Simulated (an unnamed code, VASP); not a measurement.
Two plane-wave programs on YN

```
CELL_PARAMETERS angstrom
0.00000 2.63940 2.63940
2.63940 0.00000 2.63940
2.63940 2.63940 0.00000
ATOMIC_POSITIONS crystal
Y 0.00000 0.00000 0.00000
N 0.25000 0.25000 0.25000
```

Alike in both runs: task single point; functional PBE; k mesh 10 × 10 × 10; occupations gaussian, width 0.02 eV; no spin polarisation.

```csv
,VASP,unnamed code
version,VASP 6.6.1,unnamed code
potentials or method,"VASP PAW PBE potentials, release 64 (Y_sv, N), cutoff 600 eV","scalar-relativistic, plane waves, PAW"
valence electrons in the cell,16,16
```

|  | VASP | unnamed code | unnamed code less VASP |
| --- | --- | --- | --- |
| gap on the k mesh at the Fermi level (eV) | 2.05 | 2.06 | +0.014 |
| least direct gap on the mesh (eV) | 2.22 | 2.22 | +0.003 |
| pressure (GPa) | -0.2 | 0.0 | +0.24 |

Time and hardware:

- unnamed code: 3.6 s of wall time on 1 thread of an Arm Neoverse V2, started by `dft run input.yaml --threads 1 --pin off --max-ram 2560MiB --backend cpu --events-out ev --progress --plain --runs-dir out`.

Each run was timed once on a host shared with other jobs, which can slow it. A run may also have computed things that aren't shown. The unnamed code was a development build.
